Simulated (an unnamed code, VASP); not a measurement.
# NaI in VASP and in the unnamed code

```xyz
2
Lattice="0.0000 3.2364 3.2364 3.2364 0.0000 3.2364 3.2364 3.2364 0.0000" Properties=species:S:1:pos:R:3 pbc="T T T"
Na    6.4368    3.2458    3.2417
I     3.2078    3.2598    3.2552
```

Alike in both runs: task single point; functional LDA; k mesh 3 × 3 × 3; no spin polarisation.

```csv
,VASP,unnamed code
version,VASP 6.6.1,unnamed code
potentials or method,"VASP PAW LDA potentials, release 64 (Na_pv, I), cutoff 500 eV","plane waves, PAW"
occupations,"gaussian, width 0.01 eV",fixed
valence electrons in the cell,14,26
```

|  | VASP | unnamed code | unnamed code less VASP |
| --- | --- | --- | --- |
| pressure (GPa) | -1.3 | -1.3 | -0.02 |
| rms of the force components (eV/Å) | 0.008 | 0.008 | -0.0001 |

LDA's correlation is that of Perdew and Zunger in VASP and of Perdew and Wang (1992) in the unnamed code. Atom by atom the forces differ by 0.000 eV/Å (rms over components). VASP's potentials hold 14 valence electrons a cell and the unnamed code's 26, so a difference there can come from the potentials and not from the codes. The unnamed code's warnings: stress scf threshold loose.

The k mesh is coarse, so the values compare programs but aren't converged. Neither program's run includes spin-orbit coupling.
